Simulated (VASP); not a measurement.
Write the native input for VASP 6.6.1 that does the following.

| Item | Value |
| --- | --- |
| Task | single point |
| Functional | PBE |
| Potentials or basis | VASP PAW PBE potentials, release 64 (In_d, P) |
| Cutoff | 500 eV |
| k mesh | 3 × 3 × 3 |
| Occupations | methfessel-paxton, width 0.1 eV |
| Spin | no spin polarisation |
| Dipole correction | no |
| Further INCAR settings | ALGO = Normal; EDIFF = 1e-06; NBANDS = 16 |

The structure of InP lies in POSCAR:

```
InP
1.0
    0.0000000000      2.9305000000      2.9305000000
    2.9305000000      0.0000000000      2.9305000000
    2.9305000000      2.9305000000      0.0000000000
In P
1 1
Direct
    0.0022564825      0.0011736777     -0.0042770785
    0.2416351780      0.2456491477      0.2658551163
```

These files were run (other wordings do the same):

INCAR

```
PREC = Accurate
ENCUT = 500
EDIFF = 1E-6
ISMEAR = 1
SIGMA = 0.1
LREAL = F
LASPH = T
NELM = 120
ALGO = Normal
ISIF = 2
LWAVE = F
LCHARG = F
GGA = PE
NBANDS = 16
GGA_COMPAT = F
```

KPOINTS

```
regular mesh
0
Gamma
  3 3 3
```

Potentials or basis: VASP PAW PBE potentials, release 64 (In_d, P).

Run with:

```bash
$ cat potpaw_PBE.64/In_d/POTCAR potpaw_PBE.64/P/POTCAR > POTCAR
$ mpirun -np 1 vasp_std > vasp.out
```

It gave:

```json
{
  "Pressure": "4.3 GPa",
  "Largest force": "0.653 eV/Å",
  "Band gap on the k mesh": "0.59 eV, direct"
}
```

Caveat: the k points lie up to 0.62 Å⁻¹ apart; spin-orbit coupling is left out, which moves the levels of the heavy elements.

Wall time 8.6 s on 1 thread of Intel(R) Xeon(R) 6975P-C (Granite Rapids), with other jobs on the host, peak memory 0.16 GiB.
